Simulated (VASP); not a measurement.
# Se (P4/mmm) in VASP: a series of runs, part 2 of 2

VASP 6.6.1. The steps go on from the part before.

## Step 4: Single point, LDA (strain +0.015 along x and y, +0.030 along z)

INCAR

```
SYSTEM = Se
PREC = Accurate
ENCUT = 520
EDIFF = 1E-7
ISMEAR = 0
SIGMA = 0.15
LREAL = .FALSE.
LASPH = .TRUE.
NELM = 60
ALGO = Normal
ISIF = 2
LWAVE = .FALSE.
LCHARG = .TRUE.
GGA = CA
LELF = .TRUE.
LVHAR = .TRUE.
NBANDS = 9
```

KPOINTS

```
regular mesh
0
G
  16 16 16
  0 0 0
```

POSCAR

```
Se
1.0
    2.8527214653      0.0000000000      0.0000000000
    0.0000000000      2.8527214653      0.0000000000
    0.0000000000      0.0000000000      2.8948799106
Se
1
Direct
    0.0000000000      0.0000000000      0.0000000000
```

Potentials or basis: VASP PAW LDA potentials, release 64 (Se).

The run is started by

```bash
cat potpaw_LDA.64/Se/POTCAR > POTCAR
mpirun -np 1 vasp_std > vasp.out
```

OUTCAR:

```text
SYSTEM = Se
   PREC = Accurate
   ENCUT = 520
   EDIFF = 1E-7
   ISMEAR = 0
   LREAL = .FALSE.
   LASPH = .TRUE.
   NELM = 60
   ISIF = 2
   GGA = CA

 ion  position               nearest neighbor table
   1  0.000  0.000  0.000-

  LATTYP: Found a simple tetragonal cell.
 ALAT       =     2.8527214653
 C/A-ratio  =     1.0147783251

  Lattice vectors:

 A1 = (   2.8527214653,   0.0000000000,   0.0000000000)
 A2 = (   0.0000000000,   2.8527214653,   0.0000000000)
 A3 = (   0.0000000000,   0.0000000000,   2.8948799106)

Analysis of symmetry for initial positions (statically):
=====================================================================
 Subroutine PRICEL returns:
 Original cell was already a primitive cell.

 Routine SETGRP: Setting up the symmetry group for a
 simple tetragonal supercell.

 Subroutine GETGRP returns: Found 16 space group operations
 (whereof 16 operations were pure point group operations)
 out of a pool of 16 trial point group operations.

The static configuration has the point symmetry D_4h.

Analysis of symmetry for dynamics (positions and initial velocities):
[... 165 lines left out ...]
 k-point     1 :       0.0000    0.0000    0.0000
  band No.  band energies     occupation
      1     -11.4626      2.00000
      2       5.2963      0.00000
      3       5.6469      0.00000
      4       5.6469      0.00000
      5      11.5352      0.00000
      6      12.1012      0.00000
      7      12.1646      0.00000
      8      25.8986      0.00000
      9      25.8987      0.00000
[... 265 lines left out ...]
 k-point    24 :       0.5000    0.1250    0.0000
  band No.  band energies     occupation
      1      -9.2817      2.00000
      2      -2.1913      2.00000
      3       5.3500      0.00000
      4       6.8063      0.00000
      5      13.6985      0.00000
      6      14.7456      0.00000
      7      17.1675      0.00000
      8      17.5771      0.00000
      9      18.2637      0.00000

 [... further k-points ...]

------------------------ aborting loop because EDIFF is reached ----------------------------------------

  FORCE on cell =-STRESS in cart. coord.  units (eV):
  Direction    XX          YY          ZZ          XY          YZ          ZX
  --------------------------------------------------------------------------------------
  -------------------------------------------------------------------------------------
  Total       -0.9917646     -0.9917646     -1.0750889      0.0000000     -0.0000000     -0.0000000
  in kB      -67.4481265    -67.4481265    -73.1148659      0.0000000     -0.0000000     -0.0000000
  external PRESSURE =     -69.3370396 kB  Pullay stress =       0.0000000 kB

 VOLUME and BASIS-vectors are now :
 -----------------------------------------------------------------------------
  energy-cutoff  :      520.00
  volume of cell :       23.56
      direct lattice vectors                 reciprocal lattice vectors
     2.852721465  0.000000000  0.000000000     0.350542460  0.000000000  0.000000000
     0.000000000  2.852721465  0.000000000     0.000000000  0.350542460  0.000000000
     0.000000000  0.000000000  2.894879911     0.000000000  0.000000000  0.345437473

 POSITION                                       TOTAL-FORCE (eV/Angst)
 -----------------------------------------------------------------------------------
      0.00000      0.00000      0.00000         0.000000      0.000000      0.000000
 -----------------------------------------------------------------------------------
    total drift:                                0.000000      0.000000      0.000000

  FREE ENERGIE OF THE ION-ELECTRON SYSTEM (eV)
  ---------------------------------------------------
  free  energy   TOTEN  =        -4.0266035410 eV

  energy  without entropy=       -4.0204835142  energy(sigma->0) =       -4.02354353
```

It took 24 s on 1 thread of Intel Xeon 8481C, shared host; peak memory 0.19 GiB.

Results:

```yaml
Free_energy: -4.0266 eV
Pressure: -6.9 GPa
Band_gap_on_the_k_mesh: zero (bands 3 and 4 overlap by 5.70 eV)
```

Stress tensor (GPa, compression positive):
```
-6.74  0.00  0.00
 0.00 -6.74  0.00
 0.00  0.00 -7.31
```

Levels at points of the mesh, in eV from the Fermi level:
| k point | band 1 | band 2 | band 3 | band 4 | band 5 | band 6 | band 7 |
| --- | --- | --- | --- | --- | --- | --- | --- |
| (0.00, 0.00, 0.00) | -15.61 | 1.15 | 1.50 | 1.50 | 7.39 | 7.95 | 8.02 |
| (0.50, 0.00, 0.00) | -13.64 | -6.55 | 2.51 | 2.84 | 10.05 | 11.21 | 12.16 |
| (0.50, 0.50, 0.00) | -11.70 | -4.67 | -4.67 | 3.17 | 3.73 | 13.13 | 15.41 |
| (0.00, 0.00, 0.50) | -13.80 | -6.47 | 2.73 | 2.73 | 10.02 | 11.22 | 12.33 |
| (0.50, 0.00, 0.50) | -11.87 | -4.80 | -4.57 | 3.15 | 3.94 | 13.23 | 15.68 |
| (0.50, 0.50, 0.50) | -9.91 | -3.15 | -3.15 | -2.90 | 5.92 | 6.08 | 6.08 |

Caveat: the cell differs from its parent crystal (strain +0.015 along x and y, +0.030 along z); the cell stands under tension.

## Step 5: Single point, LDA (strain +0.030 along x and y, +0.000 along z)

INCAR

```
ALGO = Normal ; EDIFF = 1E-6
ENCUT = 520 ; GGA = CA
ISIF = 2 ; ISMEAR = 0
LASPH = True ; LCHARG = True
LELF = True ; LREAL = False
LVHAR = True ; LWAVE = False
NBANDS = 9 ; NELM = 60
PREC = Accurate ; SIGMA = 0.15
```

KPOINTS

```
k-points
0
Gamma
  16 16 16
```

POSCAR

```
Se
1.0
    2.8948799106      0.0000000000      0.0000000000
    0.0000000000      2.8948799106      0.0000000000
    0.0000000000      0.0000000000      2.8105630200
Se
1
Direct
    0.0000000000      0.0000000000      0.0000000000
```

The run is started by

```bash
cat potpaw_LDA.64/Se/POTCAR > POTCAR
mpirun -np 1 vasp_std > vasp.out
```

It took 14 s on 1 thread of Intel Xeon 8481C, shared host; peak memory 0.19 GiB.

Results (log left out):

```yaml
Free_energy: -4.0257 eV
Pressure: -6.9 GPa
Band_gap_on_the_k_mesh: zero (bands 3 and 4 overlap by 5.62 eV)
```

Stress tensor (GPa, compression positive):
```
-7.21  0.00  0.00
 0.00 -7.21  0.00
 0.00  0.00 -6.17
```

Levels at points of the mesh, in eV from the Fermi level:
| k point | band 1 | band 2 | band 3 | band 4 | band 5 | band 6 | band 7 |
| --- | --- | --- | --- | --- | --- | --- | --- |
| (0.00, 0.00, 0.00) | -15.63 | 1.13 | 1.13 | 1.86 | 7.26 | 7.77 | 8.31 |
| (0.50, 0.00, 0.00) | -13.82 | -6.49 | 2.38 | 3.07 | 9.92 | 11.32 | 12.29 |
| (0.50, 0.50, 0.00) | -12.06 | -4.71 | -4.71 | 3.11 | 4.16 | 13.34 | 16.15 |
| (0.00, 0.00, 0.50) | -13.48 | -6.64 | 2.61 | 2.61 | 10.12 | 11.15 | 11.99 |
| (0.50, 0.00, 0.50) | -11.70 | -4.91 | -4.44 | 3.16 | 3.72 | 13.12 | 15.20 |
| (0.50, 0.50, 0.50) | -9.92 | -3.41 | -2.91 | -2.91 | 5.92 | 5.92 | 6.23 |

Caveat: the cell differs from its parent crystal (strain +0.030 along x and y, +0.000 along z); the cell stands under tension.

## Step 6: Overview

| cell | gap on the mesh (eV) | pressure (GPa) |
| --- | --- | --- |
| a = 2.811, b = 2.811, c = 2.853 Å, 1 atom | none | -4.3 |
| a = 2.895, b = 2.895, c = 2.853 Å, 1 atom | none | -7.7 |
| a = 2.853, b = 2.853, c = 2.895 Å, 1 atom | none | -6.9 |
| a = 2.895, b = 2.895, c = 2.811 Å, 1 atom | none | -6.9 |

Alike in all rows: task single point; level LDA; potentials or basis VASP PAW LDA potentials, release 64 (Se); no spin polarisation; k mesh 16 × 16 × 16; cutoff (eV) 520; smearing gaussian 0.15 eV.

Caveats: the cell stands under tension.

Total energies depend on the potentials used, so only differences within one code and one set of settings carry meaning.
